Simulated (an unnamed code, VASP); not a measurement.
# C: VASP beside the unnamed code

```
C
1.0
     2.60840    0.00000    0.00000
    -1.30420    2.25894    0.00000
     0.00000    0.00000   12.70150
C
12
Direct
  0.00000 0.00000 0.18686
  0.00000 0.00000 0.68686
  0.00000 0.00000 0.31314
  0.00000 0.00000 0.81314
  0.33333 0.66667 0.52077
  0.66667 0.33333 0.02077
  0.33333 0.66667 0.97923
  0.66667 0.33333 0.47923
  0.33333 0.66667 0.64506
  0.66667 0.33333 0.14506
  0.33333 0.66667 0.85494
  0.66667 0.33333 0.35494
```

Alike in both runs: task single point; functional LDA; k mesh 12 × 12 × 2; occupations gaussian, width 0.05 eV; no spin polarisation.

```csv
,VASP,unnamed code
version,VASP 6.6.1,unnamed code
potentials or method,"VASP PAW LDA potentials, release 64 (C), cutoff 520 eV","scalar-relativistic, plane waves, PAW"
valence electrons in the cell,48,48
```

VASP gave:

* gap on the k mesh at the Fermi level (eV): 4.08
* least direct gap on the mesh (eV): 4.97
* rms of the force components (eV/Å): 0.021

**Question.** What did the unnamed code give for the same quantities?

**Answer.** gap on the k mesh at the Fermi level (eV): 4.09; least direct gap on the mesh (eV): 4.97; rms of the force components (eV/Å): 0.021.

LDA's correlation is that of Perdew and Zunger in VASP and of Perdew and Wang (1992) in the unnamed code. Atom by atom the forces differ by 0.002 eV/Å (rms over components).

How long it took:

- unnamed code: 7.2 s of wall time on 2 threads of an Arm Neoverse N1, started by `dft run input.yaml --threads 2 --pin off --max-ram 4096MiB --backend cpu --events-out ev --progress --plain --runs-dir out`.

Each run was timed once on a host shared with other jobs, which can slow it. A time includes anything else that the run computed. The unnamed code was a development build. These times show the scale of the cost.
